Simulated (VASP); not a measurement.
# SiC3 (R-3m) in VASP: further runs, part 2 of 2

VASP 6.6.1. Earlier steps stand in the parts before.

### 3 Relaxation of cell and atoms, PBE

Contents of INCAR:

```
SYSTEM = SiC3
PREC = Accurate
ENCUT = 600
EDIFF = 1E-7
ISMEAR = 0
SIGMA = 0.01
LREAL = .False.
LASPH = .True.
NELM = 60
ALGO = Normal
ISIF = 3
LWAVE = .False.
LCHARG = .False.
GGA = PE
IBRION = 2
NSW = 80
EDIFFG = -0.001
```

Contents of KPOINTS:

```
regular mesh
0
Gamma
  6 6 6
  0 0 0
```

Contents of POSCAR:

```
SiC3
1.0
    2.8158357301      1.6257235168      3.3279791258
   -2.8158357301      1.6257235168      3.3279791258
    0.0000000000     -3.2514470335      3.3279791258
Si C
2 6
Direct
    0.6230388063      0.6230388063      0.6230388063
    0.3769611937      0.3769611937      0.3769611937
    0.7091980701      0.1459817851      0.1459817851
    0.8540182149      0.2908019299      0.8540182149
    0.1459817851      0.7091980701      0.1459817851
    0.2908019299      0.8540182149      0.8540182149
    0.1459817851      0.1459817851      0.7091980701
    0.8540182149      0.8540182149      0.2908019299
```

Potentials or basis: VASP PAW PBE potentials, release 64 (Si, C).

Run with:

```console
> cat potpaw_PBE.64/Si/POTCAR potpaw_PBE.64/C/POTCAR > POTCAR
> mpirun -np 1 vasp_std > vasp.out
```

OUTCAR:

```text
SYSTEM = SiC3
   PREC = Accurate
   ENCUT = 600
   EDIFF = 1E-7
   ISMEAR = 0
   LREAL = .False.
   LASPH = .True.
   NELM = 60
   ISIF = 3
   GGA = PE
   IBRION = 2
   NSW = 80
   EDIFFG = -0.001

 ion  position               nearest neighbor table
   1  0.623  0.623  0.623-   4 1.88   6 1.88   8 1.88   2 2.46
   2  0.377  0.377  0.377-   3 1.88   5 1.88   7 1.88   1 2.46
   3  0.709  0.146  0.146-   4 1.42   8 1.42   2 1.88
   4  0.854  0.291  0.854-   3 1.42   7 1.42   1 1.88
   5  0.146  0.709  0.146-   6 1.42   8 1.42   2 1.88
   6  0.291  0.854  0.854-   5 1.42   7 1.42   1 1.88
   7  0.146  0.146  0.709-   4 1.42   6 1.42   2 1.88
   8  0.854  0.854  0.291-   3 1.42   5 1.42   1 1.88

  LATTYP: Found a trigonal (rhomboedric) cell.
 ALAT       =     4.6526715846
 COS(alpha) =     0.2674456868

  Lattice vectors:

 A1 = (   2.8158357301,   1.6257235168,   3.3279791258)
 A2 = (  -2.8158357301,   1.6257235168,   3.3279791258)
 A3 = (   0.0000000000,  -3.2514470335,   3.3279791258)

Analysis of symmetry for initial positions (statically):
=====================================================================
 Subroutine PRICEL returns:
 Original cell was already a primitive cell.

 Routine SETGRP: Setting up the symmetry group for a
 trigonal (rhombohedral) supercell.

 Subroutine GETGRP returns: Found 12 space group operations
 (whereof 12 operations were pure point group operations)
 out of a pool of 12 trial point group operations.

The static configuration has the point symmetry D_3d.

Analysis of symmetry for dynamics (positions and initial velocities):
=====================================================================
 Subroutine PRICEL returns:
 Original cell was already a primitive cell.

 Routine SETGRP: Setting up the symmetry group for a
 trigonal (rhombohedral) supercell.

 Subroutine GETGRP returns: Found 12 space group operations
 (whereof 12 operations were pure point group operations)
 out of a pool of 12 trial point group operations.

The dynamic configuration has the point symmetry D_3d.

 Subroutine INISYM returns: Found 12 space group operations
 (whereof 12 operations are pure point group operations),
 and found     1 'primitive' translations

----------------------------------------------------------------------------------------

                                     Primitive cell

  volume of cell :      91.4083

  direct lattice vectors                    reciprocal lattice vectors
     2.815835730  1.625723517  3.327979126     0.177567176  0.102518457  0.100160885
    -2.815835730  1.625723517  3.327979126    -0.177567176  0.102518457  0.100160885
     0.000000000 -3.251447033  3.327979126     0.000000000 -0.205036914  0.100160885

  length of vectors
     4.652671585  4.652671585  4.652671585     0.228193644  0.228193644  0.228193644

  position of ions in fractional coordinates (direct lattice)
     0.623038806  0.623038806  0.623038806
     0.376961194  0.376961194  0.376961194
     0.709198070  0.145981785  0.145981785
     0.854018215  0.290801930  0.854018215
     0.145981785  0.709198070  0.145981785
     0.290801930  0.854018215  0.854018215
     0.145981785  0.145981785  0.709198070
     0.854018215  0.854018215  0.290801930

  ion indices of the primitive-cell ions
   primitive index   ion index
                 1           1
                 2           2
[... 66 lines left out ...]
   NGX,Y,Z   is equivalent  to a cutoff of  14.29, 14.29, 14.29 a.u.
   NGXF,Y,Z  is equivalent  to a cutoff of  28.59, 28.59, 28.59 a.u.
 SYSTEM =  SiC3
   PREC   = accura    normal or accurate (medium, high low for compatibility)
   ISTART =      0    job   : 0-new  1-cont  2-samecut
   ICHARG =      2    charge: 1-file 2-atom 10-const
   ISPIN  =      1    spin polarized calculation?
   LNONCOLLINEAR =      F non collinear calculations
   LSORBIT =      F    spin-orbit coupling
   LASPH  =      T    aspherical Exc in radial PAW
   ENCUT  =  600.0 eV  44.10 Ry    6.64 a.u.   9.29  9.29  9.29*2*pi/ulx,y,z
   NELM   =     60;   NELMIN=  2; NELMDL= -5     # of ELM steps
   EDIFF  = 0.1E-06   stopping-criterion for ELM
   LREAL  =      F    real-space projection
   EDIFFG = -.1E-02   stopping-criterion for IOM
   NSW    =     80    number of steps for IOM
   IBRION =      2    ionic relax: 0-MD 1-quasi-New 2-CG
   NFREE  =      1    steps in history (QN), initial steepest desc. (CG)
   ISIF   =      3    stress and relaxation
   ISYM   =      2    0-nonsym 1-usesym 2-fastsym
   POTIM  = 0.5000    time-step for ionic-motion
   TEBEG  =    0.0;   TEEND  =   0.0 temperature during run
   PSTRESS=    0.0 pullay stress
   NELECT =      32.0000    total number of electrons
   NUPDOWN=      -1.0000    fix difference up-down
   EMIN   =  10.00;   EMAX   =-10.00  energy-range for DOS
   EFERMI =   0.00;   METHOD = LEGACY
   ISMEAR =     0;   SIGMA  =   0.01  broadening in eV -4-tet -1-fermi 0-gaus
   EFERMI_NEDOS =   21; number of points for ismear=-14 and -15
   IALGO  =     38    algorithm
   IMIX   =      4    mixing-type and parameters
     AMIX     =   0.40;   BMIX     =  1.00
     AMIX_MAG =   1.60;   BMIX_MAG =  1.00
  volume/ion in A,a.u.               =      11.43        77.11
  Fermi-wavevector in a.u.,A,eV,Ry     =   1.153797  2.180361 18.112733  1.331248
  Thomas-Fermi vector in A             =   2.290439
   LORBIT       =      0    0 simple, 1 ext, 2 COOP (PROOUT), +10 PAW based schemes
   GGA     = PE    functional components
   LHFCALC =     F    Hartree Fock is set to
   AEXX    =    0.0000 exact exchange contribution
   IVDW    =     0    specifies the selected vdW correction
   LEPSILON=     F    determine dielectric tensor
   LRPA    =     F    only Hartree local field effects (RPA)
 conjugate gradient relaxation of ions
 non-spin polarized calculation
 Gauss-broadening in eV      SIGMA  =   0.01
  energy-cutoff  :      600.00
  volume of cell :       91.41
 maximum number of plane-waves:      3088
 NGX is ok and might be reduce to    40

--------------------------------------- Ionic step        1  -------------------------------------------

 number of electron      32.0000000 magnetization

 Free energy of the ion-electron system (eV)
  ---------------------------------------------------
  ext. energy  EPLUGINS =         0.00000000
  ---------------------------------------------------
  free energy    TOTEN  =       -63.78532710 eV

  energy without entropy =      -63.78532710  energy(sigma->0) =      -63.78532710

------------------------ aborting loop because EDIFF is reached ----------------------------------------

  FORCE on cell =-STRESS in cart. coord.  units (eV):
  Direction    XX          YY          ZZ          XY          YZ          ZX
  --------------------------------------------------------------------------------------
  -------------------------------------------------------------------------------------
  Total       -0.0138196     -0.0138196     -0.1278721     -0.0000000     -0.0000000      0.0000000
  in kB       -0.2422250     -0.2422250     -2.2413024     -0.0000000     -0.0000000      0.0000000
  external PRESSURE =      -0.9085841 kB  Pullay stress =       0.0000000 kB
[... 107 lines left out ...]
  FREE ENERGIE OF THE ION-ELECTRON SYSTEM (eV)
  ---------------------------------------------------
  free  energy   TOTEN  =       -63.7855141008 eV

  energy  without entropy=      -63.7855141008  energy(sigma->0) =      -63.78551410

 E-fermi :   4.8930     XC(G=0):  -9.9985

 val. band max:        4.8483069990   @ k =   0.5000   0.5000   0.0000
 cond. band min:       5.7356350229   @ k =   0.0000   0.0000   0.0000
 fundamental gap:      0.8873280239
 Fermi energy:         4.8930146860

 k-point     1 :       0.0000    0.0000    0.0000
  band No.  band energies     occupation
      1     -12.3418      2.00000
      2      -8.7302      2.00000
      3      -8.7302      2.00000
      4      -5.5956      2.00000
      5      -5.5956      2.00000
      6      -5.5040      2.00000
[... 565 lines left out ...]
     20      10.0331      0.00000
     21      10.6341      0.00000

 [... further k-points ...]

[... ionic steps 4 to 11 ...]

--------------------------------------- Ionic step       12  -------------------------------------------

 number of electron      32.0000000 magnetization

------------------------ aborting loop because EDIFF is reached ----------------------------------------
[... 79 lines left out ...]
--------------------------------------- Ionic step       14  -------------------------------------------

 number of electron      32.0000001 magnetization

 Free energy of the ion-electron system (eV)
  ---------------------------------------------------
  ext. energy  EPLUGINS =         0.00000000
  ---------------------------------------------------
  free energy    TOTEN  =       -63.78562152 eV

  energy without entropy =      -63.78562152  energy(sigma->0) =      -63.78562152

 E-fermi :   4.9608     XC(G=0): -10.0034

 val. band max:        4.8600866263   @ k =   0.5000   0.5000   0.0000
 cond. band min:       5.7435321706   @ k =   0.0000   0.0000   0.0000
 fundamental gap:      0.8834455442
 Fermi energy:         4.9607507506

 k-point     1 :       0.0000    0.0000    0.0000
  band No.  band energies     occupation
      1     -12.3359      2.00000
      2      -8.7235      2.00000
      3      -8.7235      2.00000
      4      -5.5885      2.00000
      5      -5.5885      2.00000
      6      -5.4979      2.00000
[... 602 lines left out ...]
  FREE ENERGIE OF THE ION-ELECTRON SYSTEM (eV)
  ---------------------------------------------------
  free  energy   TOTEN  =       -63.7856215161 eV

  energy  without entropy=      -63.7856215161  energy(sigma->0) =      -63.78562152

 reached required accuracy - stopping structural energy minimisation
```

Run time: 9.1 min. Hardware: 1 thread of Intel Xeon 6975P-C (Granite Rapids), shared host; peak memory 0.27 GiB.

What came out:

```
Free energy                           : -63.7856 eV
Relaxed volume                        : 11.40 Å³/atom
Relaxed cell                          : a = 4.647 Å, b = 4.647 Å, c = 4.647 Å, α = 74.58°, β = 74.58°, γ = 74.58°
Space group after relaxing (to 0.1 Å) : R-3m (No. 166)
Energy gained by relaxing             : 0.0 meV/atom
Ionic steps                           : 14
Pressure after relaxing               : 0.0 GPa
Band gap on the k mesh                : 0.88 eV (least direct gap 1.74 eV)
```

The path:
| step | energy change (eV) | largest force (eV/Å) | pressure (GPa) | volume (Å³) |
| --- | --- | --- | --- | --- |
| 1 | 0.0000 | 0.0502 | -0.09 | 91.41 |
| 2 | 0.0001 | 0.0746 | -0.25 | 91.32 |
| 3 | -0.0002 | 0.0065 | -0.16 | 91.37 |
| 4 | -0.0002 | 0.0032 | 0.13 | 91.22 |
| 5 | -0.0002 | 0.0040 | 0.01 | 91.28 |
| 6 | -0.0003 | 0.0070 | 0.01 | 91.24 |
| 7 | -0.0003 | 0.0149 | 0.01 | 91.20 |
| 8 | -0.0003 | 0.0055 | -0.02 | 91.19 |
| 9 | -0.0003 | 0.0028 | -0.03 | 91.19 |
| 10 | -0.0003 | 0.0064 | 0.05 | 91.16 |
| 11 | -0.0003 | 0.0025 | 0.00 | 91.18 |
| 12 | -0.0003 | 0.0021 | 0.00 | 91.18 |
| 13 | -0.0003 | 0.0012 | 0.00 | 91.17 |
| 14 | -0.0003 | 0.0005 | 0.00 | 91.17 |

Final structure:
```
CELL_PARAMETERS angstrom
2.81535 1.62544 3.32061
-2.81535 1.62544 3.32061
0.00000 -3.25088 3.32061
ATOMIC_POSITIONS crystal
Si 0.62314 0.62314 0.62314
Si 0.37686 0.37686 0.37686
C 0.70897 0.14606 0.14606
C 0.85394 0.29103 0.85394
C 0.14606 0.70897 0.14606
C 0.29103 0.85394 0.85394
C 0.14606 0.14606 0.70897
C 0.85394 0.85394 0.29103
```

A k mesh can miss the band edges.
